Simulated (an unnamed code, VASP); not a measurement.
# One calculation of Ta2HN, two programs

Contents of INCAR:

```
PREC     = Accurate       # precision mode
ENCUT    = 520            # plane-wave cutoff, eV
EDIFF    = 1E-6           # SCF threshold, eV
ISMEAR   = 0              # smearing method
SIGMA    = 0.1            # smearing width, eV
LREAL    = False          # projectors in reciprocal space
LASPH    = True           # aspherical terms in the spheres
NELM     = 200            # most SCF steps
ALGO     = Normal         # electronic algorithm
ISIF     = 2              # what is computed and relaxed
LWAVE    = False          # write WAVECAR
LCHARG   = False          # write CHGCAR
ISPIN    = 2              # spin polarisation
MAGMOM   = 0 0 0 1        # initial moments
LORBIT   = 11             # projections on sites
LMAXMIX  = 4              # l up to which the mixer works
LDIPOL   = True         
IDIPOL   = 3            
DIPOL    = 0.5 0.5 0.322
GGA      = PE             # functional
IVDW     = 12             # dispersion correction
NBANDS   = 26             # bands
GGA_COMPAT= False        
NELMDL   = -8
```

KPOINTS

```
Automatic mesh
0
Gamma
  9 9 1
```

File POSCAR:

```
Ta2HN
1.0
    3.0708588097      0.0000000000      0.0000000000
   -1.5354294049      2.6594417407      0.0000000000
    0.0000000000      0.0000000000     19.3570194332
Ta N H
2 1 1
Direct
    0.3333333333      0.6666666667      0.3284090020
    0.6666666667      0.3333333333      0.2066433840
    0.0000000000      0.0000000000      0.2675261930
    0.8888888889      0.1111111111      0.4870077992
```

Input for the unnamed code:

```yaml
crystal:
  lattice:
    - [3.0708588097, 0.0, 0.0]
    - [-1.5354294049, 2.6594417407, 0.0]
    - [0.0, 0.0, 19.3570194332]
  atoms:
    - { symbol: Ta, position: [0.3333333333, 0.6666666667, 0.328409002] }
    - { symbol: Ta, position: [0.6666666667, 0.3333333333, 0.206643384] }
    - { symbol: "N", position: [0.0, 0.0, 0.267526193] }
    - { symbol: H, position: [0.8888888889, 0.1111111111, 0.4870077992], spin: 1.0 }
basis:
  ecutwfc: 420
kpoints:
  mp_grid: { grid: [9, 9, 1] }
hamiltonian:
  xc: pbe
  pseudopotentials: { kind: paw, paw: { folder: soft_1 } }
  dispersion: d3bj
scf:
  occupations: { method: gaussian, width: 0.1 }
output:
  forces: true
  eigenvalues: true
  populations: true
magnetization:
  spin_polarized: true
efield:
  axis: 3
  dipole_correction: true
  ramp_width: 0.04
```

Alike in both runs: task single point; functional PBE; dispersion D3(BJ); k mesh 9 × 9 × 1; occupations gaussian, width 0.1 eV; collinear spin.

```csv
,VASP,unnamed code
version,VASP 6.6.1,unnamed code
potentials or method,"VASP PAW PBE potentials, release 64 (Ta_pv, N, H)","scalar-relativistic, plane waves, PAW"
plane-wave cutoff (eV),520,420
valence electrons in the cell,28,32
```

|  | VASP | unnamed code | unnamed code less VASP |
| --- | --- | --- | --- |
| gap on the k mesh at the Fermi level (eV) | none | none | - |
| rms of the force components (eV/Å) | 0.228 | 0.216 | -0.0122 |
| net moment per atom (μB) | 0.21 | 0.21 | +0.001 |
| size of the moment on the site where the two differ most (μB) | 0.32 | 0.74 | +0.414 |

Site moments also hang on the region over which each program counts them. Atom by atom the forces differ by 0.021 eV/Å (rms over components). A gap of «none» marks a metal or a gap that the smearing closes. VASP's potentials hold 28 valence electrons a cell and the unnamed code's 32, so a difference there can come from the potentials and not from the codes.

Neither program's run includes spin-orbit coupling.

How long it took:

|  | unnamed code | VASP |
| --- | --- | --- |
| wall time | 26 s | not given |
| run on | 1 thread | 1 core |
| processor | Arm Neoverse V2 | virtual AMD Turin |
| launch command | `dft run input.yaml --threads 1 --pin off --max-ram 3072MiB --backend cpu --events-out ev --progress --plain --runs-dir out` | `mpirun -np 1 vasp_std > vasp.out` |

Each time is that of a single run on a host shared with other jobs, which can slow it. A time includes anything else that the run computed. The unnamed code was a development build. These times show the scale of the cost.
